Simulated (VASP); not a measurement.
Here is a VASP 6.6.1 calculation.

Contents of INCAR:

```
SYSTEM = C
ALGO     = Normal         ! electronic algorithm
EDIFF    = 1E-7           ! SCF threshold, eV
ENCUT    = 520            ! plane-wave cutoff, eV
ISIF     = 2              ! what is computed and relaxed
ISMEAR   = 0              ! smearing method
LASPH    = .True.         ! aspherical terms in the spheres
LCHARG   = .True.         ! write CHGCAR
LELF     = .True.         ! ELF
LREAL    = .False.        ! projectors in reciprocal space
LVHAR    = .True.       
LWAVE    = .False.        ! write WAVECAR
NBANDS   = 26             ! bands
NELM     = 80             ! most SCF steps
PREC     = Accurate       ! precision mode
SIGMA    = 0.05           ! smearing width, eV
```

The input KPOINTS:

```
k-points
0
Gamma
  12 12 4
  0 0 0
```

POSCAR

```
C
1.0
    2.5767618147      0.0000000000      0.0000000000
   -1.2883809073      2.2315411910      0.0000000000
    0.0000000000      0.0000000000      7.6392674604
C
8
Direct
    0.0000000000      0.0000000000      0.0885539126
    0.0000000000      0.0000000000      0.5885539126
    0.0000000000      0.0000000000      0.4114460874
    0.0000000000      0.0000000000      0.9114460874
    0.3333333333      0.6666666667      0.1589518456
    0.6666666667      0.3333333333      0.6589518456
    0.3333333333      0.6666666667      0.3410481544
    0.6666666667      0.3333333333      0.8410481544
```

Potentials or basis: VASP PAW LDA potentials, release 64 (C).

Launch:

```sh
$ cat potpaw_LDA.64/C/POTCAR > POTCAR
$ mpirun -np 1 vasp_std > vasp.out
```

Task: Estimate the largest force.

Result: 5.142 eV/Å.

Task: Predict the band gap on the k mesh.

Result: 2.64 eV (least direct gap 2.92 eV).

Task: What does it give for the pressure?

Result: 19.3 GPa.

Forces in eV/Å, atoms in the order of the input:
```
C    0.000  0.000  5.142
C    0.000  0.000  5.142
C    0.000  0.000 -5.142
C    0.000  0.000 -5.142
C    0.000  0.000 -4.239
C    0.000  0.000 -4.239
C    0.000  0.000  4.239
C    0.000  0.000  4.239
```

Caveat: the cell differs from its parent crystal (atoms displaced along a vibrational mode, the cell strained); the stress differs along the axes, from -40 to 138 GPa; forces of over 1 eV/Å act on the atoms, so gaps and moduli don't describe the material at rest. A k mesh can miss the band edges.

The LDA single point behind this (8 atoms in its input) needed 53 s of wall time on one MPI rank of Intel Xeon (Emerald Rapids). The host was shared, so the time is rough.
